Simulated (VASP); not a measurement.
# NaErBr4 (F-43m) in VASP: notebook, part 2 of 2

VASP 6.6.1. The steps go on from the part before.

## Step 4: Relaxation of cell and atoms, PBE

INCAR reads:

```
ALGO = Normal ; EDIFF = 1E-7
EDIFFG = -0.01 ; ENCUT = 500
GGA = PE ; GGA_COMPAT = F
IBRION = 2 ; ISIF = 3
ISMEAR = 0 ; LASPH = T
LCHARG = F ; LMAXMIX = 6
LREAL = F ; LWAVE = F
NELM = 200 ; NELMIN = 4
NSW = 100 ; PREC = Accurate
SIGMA = 0.1
```

KPOINTS reads:

```
k-points
0
Gamma
  8 8 8
```

POSCAR reads:

```
NaErBr4
1.0
    0.0000000000      4.5604449000      4.5604449000
    4.5604449000      0.0000000000      4.5604449000
    4.5604449000      4.5604449000      0.0000000000
Na Er Br
1 1 4
Direct
    0.7500000000      0.7500000000      0.7500000000
    0.0000000000      0.0000000000      0.0000000000
    0.8731060000      0.3756313300      0.3756313300
    0.3756313300      0.3756313300      0.3756313300
    0.3756313300      0.8731060000      0.3756313300
    0.3756313300      0.3756313300      0.8731060000
```

Potentials or basis: VASP PAW PBE potentials, release 64 (Na_pv, Er_3, Br), 4f in core.

Started as:

```bash
$ cat potpaw_PBE.64/Na_pv/POTCAR potpaw_PBE.64/Er_3/POTCAR potpaw_PBE.64/Br/POTCAR > POTCAR
$ mpirun -np 1 vasp_std > vasp.out
```

OUTCAR:

```text
EDIFF = 1E-7
   EDIFFG = -0.01
   ENCUT = 500
   GGA = PE
   IBRION = 2
   ISIF = 3
   ISMEAR = 0
   LASPH = T
   LREAL = F
   NELM = 200
   NELMIN = 4
   NSW = 100
   PREC = Accurate

 ion  position               nearest neighbor table
   1  0.750  0.750  0.750-
   2  0.000  0.000  0.000-
   3  0.873  0.376  0.376-
   4  0.376  0.376  0.376-
   5  0.376  0.873  0.376-
   6  0.376  0.376  0.873-

  LATTYP: Found a face centered cubic cell.
 ALAT       =     9.1208898000

  Lattice vectors:

 A1 = (   0.0000000000,   4.5604449000,   4.5604449000)
 A2 = (   4.5604449000,   0.0000000000,   4.5604449000)
 A3 = (   4.5604449000,   4.5604449000,   0.0000000000)

Analysis of symmetry for initial positions (statically):
=====================================================================
 Subroutine PRICEL returns:
 Original cell was already a primitive cell.

 Routine SETGRP: Setting up the symmetry group for a
 face centered cubic supercell.

 Subroutine GETGRP returns: Found 24 space group operations
 (whereof 24 operations were pure point group operations)
 out of a pool of 48 trial point group operations.

The static configuration has the point symmetry T_d .

Analysis of symmetry for dynamics (positions and initial velocities):
=====================================================================
 Subroutine PRICEL returns:
 Original cell was already a primitive cell.

 Routine SETGRP: Setting up the symmetry group for a
 face centered cubic supercell.

 Subroutine GETGRP returns: Found 24 space group operations
 (whereof 24 operations were pure point group operations)
 out of a pool of 48 trial point group operations.

The dynamic configuration has the point symmetry T_d .

 Subroutine INISYM returns: Found 24 space group operations
 (whereof 24 operations are pure point group operations),
 and found     1 'primitive' translations

----------------------------------------------------------------------------------------

                                     Primitive cell

  volume of cell :     189.6931

  direct lattice vectors                    reciprocal lattice vectors
     0.000000000  4.560444900  4.560444900    -0.109638426  0.109638426  0.109638426
     4.560444900  0.000000000  4.560444900     0.109638426 -0.109638426  0.109638426
     4.560444900  4.560444900  0.000000000     0.109638426  0.109638426 -0.109638426

  length of vectors
     6.449443028  6.449443028  6.449443028     0.189899324  0.189899324  0.189899324

  position of ions in fractional coordinates (direct lattice)
     0.750000000  0.750000000  0.750000000
     0.000000000  0.000000000  0.000000000
     0.873106000  0.375631330  0.375631330
     0.375631330  0.375631330  0.375631330
     0.375631330  0.873106000  0.375631330
     0.375631330  0.375631330  0.873106000

  ion indices of the primitive-cell ions
   primitive index   ion index
                 1           1
                 2           2
                 3           3
                 4           4
                 5           5
                 6           6

[... 27 lines left out ...]
            Coordinates               Weight
  0.000000  0.000000  0.000000      1.000000
  0.125000  0.000000  0.000000      8.000000
  0.250000  0.000000  0.000000      8.000000
  0.375000  0.000000  0.000000      8.000000
  0.500000  0.000000  0.000000      4.000000
  0.125000  0.125000  0.000000      6.000000
[... 16 lines left out ...]
  0.500000  0.250000  0.125000     48.000000
 -0.375000  0.250000  0.125000     24.000000
 [... further k-points ...]
   k-points           NKPTS =     29   k-points in BZ     NKDIM =     29   number of bands    NBANDS=     26
   number of dos      NEDOS =    301   number of ions     NIONS =      6
   total plane-waves  NPLWV = 110592
   dimension x,y,z NGX =    48 NGY =   48 NGZ =   48
   dimension x,y,z NGXF=    96 NGYF=   96 NGZF=   96
   ions per type =               1   1   4
   NGX,Y,Z   is equivalent  to a cutoff of  12.37, 12.37, 12.37 a.u.
   NGXF,Y,Z  is equivalent  to a cutoff of  24.75, 24.75, 24.75 a.u.
 SYSTEM =  unknown system
   PREC   = accura    normal or accurate (medium, high low for compatibility)
   ISTART =      0    job   : 0-new  1-cont  2-samecut
   ICHARG =      2    charge: 1-file 2-atom 10-const
   ISPIN  =      1    spin polarized calculation?
   LNONCOLLINEAR =      F non collinear calculations
   LSORBIT =      F    spin-orbit coupling
   LASPH  =      T    aspherical Exc in radial PAW
   ENCUT  =  500.0 eV  36.75 Ry    6.06 a.u.  11.76 11.76 11.76*2*pi/ulx,y,z
   NELM   =    200;   NELMIN=  4; NELMDL= -5     # of ELM steps
   EDIFF  = 0.1E-06   stopping-criterion for ELM
   LREAL  =      F    real-space projection
   EDIFFG = -.1E-01   stopping-criterion for IOM
   NSW    =    100    number of steps for IOM
   IBRION =      2    ionic relax: 0-MD 1-quasi-New 2-CG
   NFREE  =      1    steps in history (QN), initial steepest desc. (CG)
   ISIF   =      3    stress and relaxation
   ISYM   =      2    0-nonsym 1-usesym 2-fastsym
   POTIM  = 0.5000    time-step for ionic-motion
   TEBEG  =    0.0;   TEEND  =   0.0 temperature during run
   PSTRESS=    0.0 pullay stress
   NELECT =      44.0000    total number of electrons
   NUPDOWN=      -1.0000    fix difference up-down
   EMIN   =  10.00;   EMAX   =-10.00  energy-range for DOS
   EFERMI =   0.00;   METHOD = LEGACY
   ISMEAR =     0;   SIGMA  =   0.10  broadening in eV -4-tet -1-fermi 0-gaus
   EFERMI_NEDOS =   21; number of points for ismear=-14 and -15
   IALGO  =     38    algorithm
   IMIX   =      4    mixing-type and parameters
     AMIX     =   0.40;   BMIX     =  1.00
     AMIX_MAG =   1.60;   BMIX_MAG =  1.00
  volume/ion in A,a.u.               =      31.62       213.35
  Fermi-wavevector in a.u.,A,eV,Ry     =   1.005870  1.900819 13.766027  1.011774
  Thomas-Fermi vector in A             =   2.138577
   LORBIT       =      0    0 simple, 1 ext, 2 COOP (PROOUT), +10 PAW based schemes
   GGA     = PE    functional components
   LHFCALC =     F    Hartree Fock is set to
   AEXX    =    0.0000 exact exchange contribution
   IVDW    =     0    specifies the selected vdW correction
   LEPSILON=     F    determine dielectric tensor
   LRPA    =     F    only Hartree local field effects (RPA)
 conjugate gradient relaxation of ions
 non-spin polarized calculation
 Gauss-broadening in eV      SIGMA  =   0.10
  energy-cutoff  :      500.00
  volume of cell :      189.69
 maximum number of plane-waves:      4909
   NGX = 23   NGY = 23   NGZ = 23

--------------------------------------- Ionic step        1  -------------------------------------------

 number of electron      43.9999992 magnetization

 Free energy of the ion-electron system (eV)
  ---------------------------------------------------
  ext. energy  EPLUGINS =         0.00000000
  ---------------------------------------------------
  free energy    TOTEN  =       -13.17914478 eV

  energy without entropy =      -13.13556008  energy(sigma->0) =      -13.15735243

------------------------ aborting loop because EDIFF is reached ----------------------------------------

  FORCE on cell =-STRESS in cart. coord.  units (eV):
  Direction    XX          YY          ZZ          XY          YZ          ZX
  --------------------------------------------------------------------------------------
  -------------------------------------------------------------------------------------
  Total       -0.6328983     -0.6328983     -0.6328983      0.0000000      0.0000000      0.0000000
  in kB       -5.3455557     -5.3455557     -5.3455557      0.0000000      0.0000000      0.0000000
  external PRESSURE =      -5.3455557 kB  Pullay stress =       0.0000000 kB
[... 187 lines left out ...]
--------------------------------------- Ionic step        6  -------------------------------------------

 number of electron      44.0000003 magnetization

 Free energy of the ion-electron system (eV)
  ---------------------------------------------------
  ext. energy  EPLUGINS =         0.00000000
  ---------------------------------------------------
  free energy    TOTEN  =       -13.19113242 eV

  energy without entropy =      -13.14773685  energy(sigma->0) =      -13.16943464

 E-fermi :   2.2330     XC(G=0):  -8.3976

 val. band max:        2.2315691382   @ k =   0.3750   0.0000   0.0000
 cond. band min:       2.2378727347   @ k =  -0.2500   0.1250   0.0000
 fundamental gap:      0.0063035965
 Fermi energy:         2.2329909705

 k-point     1 :       0.0000    0.0000    0.0000
  band No.  band energies     occupation
      1     -25.7657      2.00000
      2     -25.7657      2.00000
      3     -25.7657      2.00000
      4     -23.2554      2.00000
      5     -23.2554      2.00000
      6     -23.2554      2.00000
[... 685 lines left out ...]
     25       3.0180      0.00000
     26       3.0632      0.00000

 [... further k-points ...]
[... 5 lines left out ...]
  --------------------------------------------------------------------------------------
  -------------------------------------------------------------------------------------
  Total       -0.0080342     -0.0080342     -0.0080342      0.0000000      0.0000000      0.0000000
  in kB       -0.0693199     -0.0693199     -0.0693199      0.0000000      0.0000000      0.0000000
  external PRESSURE =      -0.0693199 kB  Pullay stress =       0.0000000 kB
[... 21 lines left out ...]
  FREE ENERGIE OF THE ION-ELECTRON SYSTEM (eV)
  ---------------------------------------------------
  free  energy   TOTEN  =       -13.1911324210 eV

  energy  without entropy=      -13.1477368534  energy(sigma->0) =      -13.16943464

 reached required accuracy - stopping structural energy minimisation
```

Wall time 9.2 min (1 thread of Intel Xeon Platinum 8488C (Sapphire Rapids), shared host); peak memory 0.44 GiB.

What came out:

| Property | Result |
| --- | --- |
| Free energy | -13.1911 eV |
| Relaxed volume | 30.95 Å³/atom |
| Relaxed cell | a = 6.404 Å, b = 6.404 Å, c = 6.404 Å, α = 60.00°, β = 60.00°, γ = 60.00° |
| Space group after relaxing (to 0.1 Å) | F-43m (No. 216) |
| Energy gained by relaxing | 2.0 meV/atom |
| Ionic steps | 6 |
| Pressure after relaxing | 0.0 GPa |
| Band gap on the k mesh | zero (bands 22 and 23 overlap by 0.19 eV) |

Forces in eV/Å, atoms in the order of the input:
```
Na   0.000  0.000  0.000
Er   0.000  0.000  0.000
Br  -0.001  0.001  0.001
Br  -0.001 -0.001 -0.001
Br   0.001 -0.001  0.001
Br   0.001  0.001 -0.001
```

The path:
| step | energy change (eV) | largest force (eV/Å) | pressure (GPa) | volume (Å³) |
| --- | --- | --- | --- | --- |
| 1 | 0.0000 | 0.1655 | -0.53 | 189.69 |
| 2 | -0.0102 | 0.0796 | -0.16 | 186.81 |
| 3 | -0.0118 | 0.0280 | 0.05 | 185.22 |
| 4 | -0.0118 | 0.0310 | 0.04 | 185.31 |
| 5 | -0.0120 | 0.0132 | 0.01 | 185.55 |
| 6 | -0.0120 | 0.0023 | -0.01 | 185.69 |

Final structure:
```cif
data_structure
_symmetry_space_group_name_H-M 'P 1'
_symmetry_Int_Tables_number 1
_cell_length_a 6.4038
_cell_length_b 6.4038
_cell_length_c 6.4038
_cell_angle_alpha 60.000
_cell_angle_beta 60.000
_cell_angle_gamma 60.000
_cell_volume 185.69
loop_
_atom_site_label
_atom_site_type_symbol
_atom_site_fract_x
_atom_site_fract_y
_atom_site_fract_z
_atom_site_occupancy
Na1 Na 0.75000 0.75000 0.75000 1
Er1 Er 0.00000 0.00000 0.00000 1
Br1 Br 0.87593 0.37469 0.37469 1
Br2 Br 0.37469 0.37469 0.37469 1
Br3 Br 0.37469 0.87593 0.37469 1
Br4 Br 0.37469 0.37469 0.87593 1
```

Levels at points of the mesh, in eV from the Fermi level:
```csv
k point,band 20,band 21,band 22,band 23,band 24,band 25
"(0.00, 0.00, 0.00)",-0.86,0.16,0.16,0.16,0.67,0.67
"(0.50, 0.00, 0.00)",-0.84,-0.09,-0.03,-0.03,0.42,0.90
"(0.50, 0.50, 0.00)",-2.34,-0.14,-0.14,0.46,0.61,0.61
```

Caveat: spin-orbit coupling is left out, which moves the levels of the heavy elements; the 4f electrons are frozen in the core, so they carry no moment and show no levels; the run has no spin polarisation.

## Step 5: Summary

```csv
task,cell,k mesh,gap on the mesh (eV),pressure (GPa)
single point,"a = 6.449 Å, angles 60.0°, 6 atoms, atomic positions A",4 × 4 × 4,none,-0.6
single point,"a = 6.404 Å, angles 60.0°, 6 atoms, atomic positions B",8 × 8 × 8,none,0.0
relaxation of cell and atoms,"relaxed from a = 6.449 Å, angles 60.0°, 6 atoms, atomic positions A",8 × 8 × 8,none,0.0
```

Alike in all rows: level PBE; potentials or basis VASP PAW PBE potentials, release 64 (Na_pv, Er_3, Br), 4f in core; no spin polarisation; cutoff (eV) 500; smearing gaussian 0.1 eV.

Caveats: spin-orbit coupling is left out, which moves the levels of the heavy elements; the 4f electrons are frozen in the core, so they carry no moment and show no levels; the run has no spin polarisation.

Total energies depend on the potentials used, so only differences within one code and one set of settings carry meaning.

The gap in the log of VASP goes by the Fermi energy; the results here count the filled bands.